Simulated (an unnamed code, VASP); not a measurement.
## K: VASP beside the unnamed code

```
K
1.0
     4.69915    0.00000    0.00000
    -2.34957    4.06958    0.00000
     0.00000    0.00000    7.51000
K
2
Direct
  0.33333 0.66667 0.25000
  0.66667 0.33333 0.75000
```

Alike in both runs: functional r2SCAN; k mesh 6 × 6 × 4; occupations gaussian, width 0.1 eV; no spin polarisation.

The unnamed code relaxed the structure, and its values are those at the end. VASP's run is a single point on that final structure, the one shown.

```csv
,VASP,unnamed code
version,VASP 6.6.1,unnamed code
potentials or method,"VASP PAW PBE potentials, release 64 (K_sv)","scalar-relativistic, plane waves, PAW"
plane-wave cutoff (eV),520,500
valence electrons in the cell,18,18
```

|  | VASP | unnamed code | unnamed code less VASP |
| --- | --- | --- | --- |
| gap on the k mesh at the Fermi level (eV) | none | none | - |
| pressure (GPa) | 0.2 | 0.3 | +0.02 |

VASP's potentials were made for PBE, not for r2SCAN. A gap of «none» marks a metal or a gap that the smearing closes. The functional is the same, so the differences come from potentials, cutoffs and numerics.

Cost of the runs:

|  | VASP | unnamed code |
| --- | --- | --- |
| wall time | not given | 64 s |
| run on | 1 core | 1 thread |
| processor | virtual AMD Turin | Intel Xeon at 2.5 GHz (Skylake/Cascade Lake) |
| launch command | `mpirun -np 1 vasp_std > vasp.out` | `dft run input.yaml --threads 1 --pin off --max-ram 2560MiB --backend cpu --events-out ev --progress --plain --runs-dir out` |

Each time is that of a single run on a host shared with other jobs, which can slow it. The unnamed code's time covers its whole relaxation, of 8 steps. The unnamed code was a development build. These times show the scale of the cost.
